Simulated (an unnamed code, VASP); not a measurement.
## Ru: VASP beside the unnamed code

```
CELL_PARAMETERS angstrom
2.67598 0.00000 0.00000
-1.33799 2.31747 0.00000
0.00000 0.00000 4.22629
ATOMIC_POSITIONS crystal
Ru 0.33333 0.66667 0.25000
Ru 0.66667 0.33333 0.75000
```

Alike in both runs: functional LDA; k mesh 15 × 15 × 8; occupations fermi-dirac, width 0.15 eV; no spin polarisation.

The unnamed code relaxed the structure, and its values are those at the end. VASP's run is a single point on that final structure, the one shown.

|  | VASP | unnamed code |
| --- | --- | --- |
| version | VASP 6.6.1 | unnamed code |
| potentials or method | VASP PAW LDA potentials, release 64 (Ru_pv), cutoff 520 eV | scalar-relativistic, plane waves, PAW |
| valence electrons in the cell | 28 | 32 |

```tsv
	VASP	unnamed code	unnamed code less VASP
gap on the k mesh at the Fermi level (eV)	none	none	-
pressure (GPa)	0.9	0.0	-0.92
```

LDA's correlation is that of Perdew and Zunger in VASP and of Perdew and Wang (1992) in the unnamed code. A gap of «none» marks a metal or a gap that the smearing closes. VASP's potentials hold 28 valence electrons a cell and the unnamed code's 32, so a difference there can come from the potentials and not from the codes.

Time and hardware:

- unnamed code: 4.3 s of wall time on 4 threads of an Arm Neoverse V2, started by `dft run input.yaml --threads 4 --pin off --max-ram 10240MiB --backend cpu --events-out ev --progress --plain --runs-dir out`.

Each run was timed once on a host shared with other jobs, which can slow it. The unnamed code's time covers its whole relaxation, of 4 steps. The unnamed code was a development build.
